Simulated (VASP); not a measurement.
Write the native input for VASP 6.6.1 that does the following.

```yaml
Task: single point
Functional: PBE
Potentials_or_basis: VASP PAW PBE potentials, release 64 (Nb_sv, Pd, Se)
Cutoff: 500 eV
k_mesh: 3 × 3 × 2
Occupations: gaussian, width 0.15 eV
Spin: no spin polarisation
Dipole_correction: no
Further_INCAR_settings: ALGO = Normal; EDIFF = 1e-06; NBANDS = 39
```

The structure of Nb2PdSe4 lies in POSCAR:

```
Nb2PdSe4
1.0
    5.7826081636     -0.0000000031      0.0000000000
   -2.8913040792      5.0078855714      0.0000000000
    0.0000000000      0.0000000000      4.6437149399
Nb Pd Se
2 1 4
Direct
    0.3333333333      0.6666666667      0.5000000000
    0.6666666667      0.3333333333      0.5000000000
    0.0000000000      0.0000000000      0.0000000000
    0.5000000000      0.0000000000      0.0000000000
    0.0000000000      0.5000000000      0.0000000000
    0.5000000000      0.5000000000      0.0000000000
    0.0000000000      0.0000000000      0.5000000000
```

The cell was generated, and may not be a known phase.

These files were run (other wordings do the same):

INCAR

```
SYSTEM = Nb2PdSe4
  ALGO = Normal
  EDIFF = 1E-6
  ENCUT = 500
  GGA = PE
  GGA_COMPAT = .False.
  ISIF = 2
  ISMEAR = 0
  LASPH = .True.
  LCHARG = .True.
  LELF = .True.
  LREAL = .False.
  LVHAR = .True.
  LWAVE = .False.
  NBANDS = 39
  NELM = 120
  PREC = Accurate
  SIGMA = 0.15
```

KPOINTS

```
k-points
0
Gamma
  3 3 2
  0 0 0
```

Potentials or basis: VASP PAW PBE potentials, release 64 (Nb_sv, Pd, Se).

Run with:

```sh
$ cat potpaw_PBE.64/Nb_sv/POTCAR potpaw_PBE.64/Pd/POTCAR potpaw_PBE.64/Se/POTCAR > POTCAR
$ mpirun -np 1 vasp_std > vasp.out
```

Results of the run:

| Property | Result |
| --- | --- |
| Pressure | 0.2 GPa |
| Band gap on the k mesh | zero (bands 30 and 31 overlap by 0.87 eV) |

Caveat: the k points lie up to 0.68 Å⁻¹ apart, too coarse for converged energies and pressures of a metal.

Wall time 30 s on 1 thread of Intel Xeon 8481C, on a shared host, peak memory 0.25 GiB.
